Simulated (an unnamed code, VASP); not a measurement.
# SnO2: VASP beside the unnamed code

File POSCAR:

```
SnO2
1.0
    4.7380000000      0.0000000000      0.0000000000
    0.0000000000      4.7380000000      0.0000000000
    0.0000000000      0.0000000000      3.1865000000
Sn O
2 4
Direct
    0.0000000000      0.0000000000      0.0000000000
    0.5000000000      0.5000000000      0.5000000000
    0.3071000000      0.3071000000      0.0000000000
    0.1929000000      0.8071000000      0.5000000000
    0.6929000000      0.6929000000      0.0000000000
    0.8071000000      0.1929000000      0.5000000000
```

File INCAR.step1:

```
  ALGO = Normal
  EDIFF = 1E-5
  ENCUT = 660
  GGA = PE
  GGA_COMPAT = F
  ISMEAR = 0
  LASPH = T
  LCHARG = F
  LREAL = F
  LWAVE = T
  NBANDS = 35
  NELM = 120
  PREC = Accurate
  SIGMA = 0.02
```

Contents of INCAR.step2:

```
  ALGO = Normal
  EDIFF = 1E-6
  ENCUT = 660
  GGA_COMPAT = F
  ISIF = 2
  ISMEAR = 0
  ISTART = 1
  LASPH = T
  LCHARG = F
  LMIXTAU = T
  LREAL = F
  LWAVE = F
  METAGGA = R2SCAN
  NBANDS = 35
  NELM = 120
  PREC = Accurate
  SIGMA = 0.02
```

File KPOINTS:

```
k-points
0
Gamma
  6 6 8
```

Input for the unnamed code:

```yaml
crystal:
  lattice:
    - [4.738, 0.0, 0.0]
    - [0.0, 4.738, 0.0]
    - [0.0, 0.0, 3.1865]
  atoms:
    - { symbol: Sn, position: [0.0, 0.0, 0.0] }
    - { symbol: Sn, position: [0.5, 0.5, 0.5] }
    - { symbol: O, position: [0.3071, 0.3071, 0.0] }
    - { symbol: O, position: [0.1929, 0.8071, 0.5] }
    - { symbol: O, position: [0.6929, 0.6929, 0.0] }
    - { symbol: O, position: [0.8071, 0.1929, 0.5] }
basis:
  ecutwfc: 500
kpoints:
  mp_grid: { grid: [6, 6, 8] }
hamiltonian:
  xc: r2scan
scf:
  occupations: { method: gaussian, width: 0.02 }
output:
  forces: true
  stress: true
  eigenvalues: true
  populations: true
  write_density: true
  write_potential: true
  elf: true
  volumetric_format: npy
```

Alike in both runs: task single point; functional r2SCAN; k mesh 6 × 6 × 8; occupations gaussian, width 0.02 eV; no spin polarisation.

|  | VASP | unnamed code |
| --- | --- | --- |
| version | VASP 6.6.1 | unnamed code |
| potentials or method | VASP PAW PBE potentials, release 64 (Sn_d, O) | scalar-relativistic, plane waves, PAW |
| plane-wave cutoff (eV) | 660 | 500 |
| valence electrons in the cell | 52 | 52 |

```csv
,VASP,unnamed code,unnamed code less VASP
gap on the k mesh at the Fermi level (eV),1.99,1.96,-0.030
least direct gap on the mesh (eV),1.99,1.96,-0.030
pressure (GPa),4.3,3.3,-0.95
"traceless stress, the component that is largest in VASP (GPa)",1.21,0.81,-0.402
rms of the force components (eV/Å),0.131,0.114,-0.0166
```

VASP's potentials were made for PBE, not for r2SCAN. Atom by atom the forces differ by 0.017 eV/Å (rms over components).

Cost of the runs:

- unnamed code: 5.2 s of wall time on 2 threads of an Intel Xeon 6975P-C (Granite Rapids), started by `dft run input.yaml --threads 2 --pin off --max-ram 5120MiB --backend cpu --events-out ev --progress --plain --runs-dir out`.

Each run was timed once on a host shared with other jobs, which can slow it. A time includes anything else that the run computed. The unnamed code was a development build.
